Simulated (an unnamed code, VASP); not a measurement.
**MgAgC6N6 in VASP and in the unnamed code**

```xyz
14
Lattice="0.0000 5.2700 5.2700 5.2700 0.0000 5.2700 5.2700 5.2700 0.0000" Properties=species:S:1:pos:R:3 pbc="T T T"
Mg    0.0000    0.0000    0.0000
Ag    5.2700    5.2700    5.2700
C     1.9800    5.2700    5.2700
C     5.2700    1.9800    5.2700
C     5.2700    5.2700    1.9800
C     8.5600    5.2700    5.2700
C     5.2700    8.5600    5.2700
C     5.2700    5.2700    8.5600
N     3.1500    5.2700    5.2700
N     5.2700    3.1500    5.2700
N     5.2700    5.2700    3.1500
N     7.3900    5.2700    5.2700
N     5.2700    7.3900    5.2700
N     5.2700    5.2700    7.3900
```

Alike in both runs: task single point; functional PBE; k mesh 4 × 4 × 4; occupations gaussian, width 0.1 eV; collinear spin.

```csv
,VASP,unnamed code
version,VASP 6.6.1,unnamed code
potentials or method,"VASP PAW PBE potentials, release 64 (Mg_sv, Ag_sv_GW, C, N)","scalar-relativistic, plane waves, PAW"
plane-wave cutoff (eV),840,420
valence electrons in the cell,83,83
```

The unnamed code gave:

* gap on the k mesh at the Fermi level (eV): none
* pressure (GPa): 6.1
* rms of the force components (eV/Å): 1.082
* net moment per atom (μB): 0.07
* size of the moment on the site where the two differ most (μB): 0.43

Q: What did VASP give for the same quantities?

A: gap on the k mesh at the Fermi level (eV): none; pressure (GPa): 6.5; rms of the force components (eV/Å): 0.952; net moment per atom (μB): 0.00; size of the moment on the site where the two differ most (μB): 0.00.

Site moments also hang on the region over which each program counts them. Atom by atom the forces differ by 0.204 eV/Å (rms over components). A gap of «none» marks a metal or a gap that the smearing closes.

Noted on VASP's run: the standard files for N, O and F lose accuracy on very short bonds.

Run times:

- unnamed code: 33 s of wall time on 1 thread of an Intel Xeon Platinum 8259CL (Skylake/Cascade Lake), started by `dft run input.yaml --threads 1 --pin off --max-ram 2560MiB --backend cpu --events-out ev --progress --plain --runs-dir out`.

Each time is that of a single run on a host shared with other jobs, which can slow it. A run may also have computed things that aren't shown. The unnamed code was a development build. These times show the scale of the cost.
